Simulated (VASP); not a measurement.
Set up this calculation in VASP 6.6.1, as the native input.

```
Task                   : single point
Functional             : PBEsol
Potentials or basis    : VASP PAW PBE potentials, release 64 (Cs_sv)
Cutoff                 : 520 eV
k mesh                 : 6 × 6 × 10
Occupations            : gaussian, width 0.1 eV
Spin                   : no spin polarisation
Dipole correction      : no
Further INCAR settings : ALGO = Fast; EDIFF = 1e-07; NBANDS = 20
```

The structure of Cs lies in POSCAR:

```
Cs
1.0
    8.5900180978      0.0000000000      0.0000000000
   -4.2950090489      7.4391738917      0.0000000000
    0.0000000000      0.0000000000      5.1450430993
Cs
3
Direct
    0.0000000000      0.0000000000      0.0000000000
    0.3333333333      0.6666666667      0.5000000000
    0.6666666667      0.3333333333      0.5000000000
```

This isn't the form of Cs at room conditions, which is bcc.

One way to write it, as run:

INCAR

```
SYSTEM = Cs
ALGO = Fast
EDIFF = 1E-7
ENCUT = 520
GGA = PS
ISIF = 2
ISMEAR = 0
LASPH = .TRUE.
LCHARG = .FALSE.
LREAL = .FALSE.
LWAVE = .FALSE.
NBANDS = 20
NELM = 100
PREC = Accurate
SIGMA = 0.1
```

KPOINTS

```
k-points
0
G
  6 6 10
  0 0 0
```

Potentials or basis: VASP PAW PBE potentials, release 64 (Cs_sv).

Launch:

```console
$ cat potpaw_PBE.64/Cs_sv/POTCAR > POTCAR
$ mpirun -np 1 vasp_std > vasp.out
```

Results of the run:

- Pressure: 0.0 GPa
- Band gap on the k mesh: zero (an odd number of electrons rules out a gap without spin polarisation)

Caveat: the PAW data sets were made with another functional, which shifts forces and pressure a little; spin-orbit coupling is left out, which moves the levels of the heavy elements.

Wall time 6.5 min on 1 thread of Intel(R) Xeon(R) 6975P-C (Granite Rapids), with other jobs on the host, peak memory 0.53 GiB.
